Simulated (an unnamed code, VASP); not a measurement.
# AlN: VASP beside the unnamed code

File INCAR:

```
SYSTEM = AlN
PREC = Accurate
ENCUT = 520
EDIFF = 1E-6
ISMEAR = 0
SIGMA = 0.1
LREAL = .FALSE.
LASPH = .TRUE.
NELM = 60
ALGO = Normal
ISIF = 2
LWAVE = .FALSE.
LCHARG = .TRUE.
GGA = CA
LELF = .TRUE.
LVHAR = .TRUE.
NBANDS = 16
```

KPOINTS

```
Automatic mesh
0
G
  6 6 4
  0 0 0
```

POSCAR

```
AlN
1.0
    3.1285881400      0.0000000000      0.0000000000
   -1.5642940700      2.7094368000      0.0000000000
    0.0000000000      0.0000000000      5.0169550000
Al N
2 2
Direct
    0.6666666700      0.3333333300      0.4992870000
    0.3333333300      0.6666666700      0.9992870000
    0.6666666700      0.3333333300      0.8807130000
    0.3333333300      0.6666666700      0.3807130000
```

Input for the unnamed code:

```yaml
crystal:
  lattice:
    - [3.12858814, 0.0, 0.0]
    - [-1.56429407, 2.7094368, 0.0]
    - [0.0, 0.0, 5.016955]
  atoms:
    - { symbol: Al, position: [0.66666667, 0.33333333, 0.499287] }
    - { symbol: Al, position: [0.33333333, 0.66666667, 0.999287] }
    - { symbol: "N", position: [0.66666667, 0.33333333, 0.880713] }
    - { symbol: "N", position: [0.33333333, 0.66666667, 0.380713] }
basis:
  ecutwfc: 420
kpoints:
  mp_grid: { grid: [6, 6, 4] }
hamiltonian:
  xc: lda
  pseudopotentials: { kind: paw, paw: { folder: soft_1 } }
scf:
  occupations: { method: gaussian, width: 0.1 }
output:
  forces: true
  stress: true
  eigenvalues: true
```

Alike in both runs: task single point; functional LDA; k mesh 6 × 6 × 4; occupations gaussian, width 0.1 eV; no spin polarisation.

|  | VASP | unnamed code |
| --- | --- | --- |
| version | VASP 6.6.1 | unnamed code |
| potentials or method | VASP PAW LDA potentials, release 64 (Al, N), cutoff 520 eV | scalar-relativistic, plane waves, PAW |
| valence electrons in the cell | 16 | 16 |

VASP gave:

* gap on the k mesh at the Fermi level (eV): 4.08
* least direct gap on the mesh (eV): 4.08
* pressure (GPa): -7.4
* traceless stress, the component that is largest in VASP (GPa): 0.05

Which values does the unnamed code return?

gap on the k mesh at the Fermi level (eV): 4.07; least direct gap on the mesh (eV): 4.07; pressure (GPa): -7.9; traceless stress, the component that is largest in VASP (GPa): 0.07.

LDA's correlation is that of Perdew and Zunger in VASP and of Perdew and Wang (1992) in the unnamed code.

Run times:

- unnamed code: 0.6 s of wall time on 8 threads of an Arm Neoverse N1, started by `dft run input.yaml --threads 8 --pin off --max-ram 22528MiB --backend cpu --events-out ev --progress --plain --runs-dir out`.

Each run was timed once on a host shared with other jobs, which can slow it. A run may also have computed things that aren't shown. The unnamed code was a development build. These times show the scale of the cost.
